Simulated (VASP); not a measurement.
A run of VASP 6.6.1 is set up as follows.

INCAR

```
ALGO = Normal
EDIFF = 1E-7
ENCUT = 520
GGA = PE
ISIF = 2
ISMEAR = 0
LASPH = T
LCHARG = F
LREAL = F
LWAVE = F
NBANDS = 10
NELM = 100
PREC = Accurate
SIGMA = 0.15
```

The input KPOINTS:

```
k-points
0
Gamma
  16 16 16
```

The input POSCAR:

```
Na
1.0
   -2.0539750000      2.0539750000      2.1810250000
    2.0539750000     -2.0539750000      2.1810250000
    2.0539750000      2.0539750000     -2.1810250000
Na
1
Direct
    0.0000000000      0.0000000000      0.0000000000
```

Potentials or basis: VASP PAW PBE potentials, release 64 (Na_pv).

The run is started by

```bash
$ cat potpaw_PBE.64/Na_pv/POTCAR > POTCAR
$ mpirun -np 1 vasp_std > vasp.out
```

What does it give for the pressure?

0.0 GPa.

Predict the band gap on the k mesh.

zero (an odd number of electrons rules out a gap without spin polarisation).

Caveat: the cell differs from its parent crystal (strain -0.030 along x and y, +0.030 along z).

Time and hardware: the PBE single point behind this needed 29 s of wall time on one MPI rank of Intel Xeon 6975P-C (Granite Rapids). The host was shared with other jobs, which can slow a run.
